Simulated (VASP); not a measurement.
Crystal: InPd.

```
In Pd
1.0
     3.27189    0.00000    0.00000
     0.00000    3.27189    0.00000
     0.00000    0.00000    3.27189
In Pd
1 1
Direct
  0.00000 0.00000 0.00000
  0.50000 0.50000 0.50000
```

Base run:

```yaml
Program: VASP 6.6.1
Functional: r2SCAN
Potentials_or_basis: VASP PAW PBE potentials, release 64 (In_d, Pd)
Cutoff: 550 eV
k_mesh: 10 × 10 × 10
Occupations: gaussian, width 0.05 eV
Spin: no spin polarisation
```

Its results: band gap on the k mesh zero (an odd number of electrons rules out a gap without spin polarisation); pressure 0.2 GPa.

Task: The run is repeated on the same cell with these changes: functional from r2SCAN to PBEsol; cutoff from 550 eV to 500 eV. What comes out?

Result: Band gap on the k mesh zero (an odd number of electrons rules out a gap without spin polarisation); pressure -2.5 GPa.

Caveats: the PAW data sets were made with another functional, which shifts forces and pressure a little; spin-orbit coupling is left out, which moves the levels of the heavy elements.

Wall time of the runs with 2 atoms in the input: PBEsol single point, 20 s on one MPI rank of Intel Xeon 8481C; r2SCAN single point, 2.8 min on one MPI rank of Intel Xeon (Emerald Rapids). Launch command: `mpirun -np 1 vasp_std > vasp.out`. Each time covers all that its run computed. The hosts were shared, so the times are rough.
